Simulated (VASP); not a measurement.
Write the native input for VASP 6.6.1 that does the following.

- Task: single point
- Functional: LDA
- Potentials or basis: VASP PAW LDA potentials, release 64 (Li_sv, Rh_pv)
- Cutoff: 650 eV
- k mesh: 7 × 7 × 1
- Occupations: methfessel-paxton, width 0.05 eV
- Spin: no spin polarisation
- Dipole correction: yes
- Further INCAR settings: ALGO = Normal; EDIFF = 1e-06; NBANDS = 26; NELMDL = -8

The structure of LiRh lies in POSCAR:

```
LiRh
1.0
    2.6523000000      0.0000000000      0.0000000000
   -1.3261500000      2.2969600000      0.0000000000
    0.0000000000      0.0000000000     18.4899060000
Li Rh
2 2
Direct
    0.0000000000      0.0000000000      0.4415004598
    0.0000000000      0.0000000000      0.6754986207
    0.6666666667      0.3333333333      0.3245013793
    0.6666666667      0.3333333333      0.5584995402
```

One way to write it, as run:

INCAR

```
PREC = Accurate
ENCUT = 650
EDIFF = 1E-6
ISMEAR = 1
SIGMA = 0.05
LREAL = F
LASPH = T
NELM = 120
ALGO = Normal
ISIF = 2
LWAVE = F
LCHARG = T
LDIPOL = T
IDIPOL = 3
DIPOL = 0.5 0.5 0.500
GGA = CA
LELF = T
LVHAR = T
LVACPOTAV = T
NBANDS = 26
GGA_COMPAT = F
NELMDL = -8
```

KPOINTS

```
regular mesh
0
Gamma
  7 7 1
```

Potentials or basis: VASP PAW LDA potentials, release 64 (Li_sv, Rh_pv).

Launch:

```bash
$ cat potpaw_LDA.64/Li_sv/POTCAR potpaw_LDA.64/Rh_pv/POTCAR > POTCAR
$ mpirun -np 1 vasp_std > vasp.out
```

It gave:

- Largest force: 0.670 eV/Å
- Band gap on the k mesh: zero (bands 18 and 19 overlap by 1.97 eV)

Caveat: the k points lie up to 0.39 Å⁻¹ apart, too coarse for converged energies and pressures of a metal.

Wall time 75 s on 1 thread of Intel(R) Xeon(R) Processor (Emerald Rapids), with other jobs on the host, peak memory 0.24 GiB.
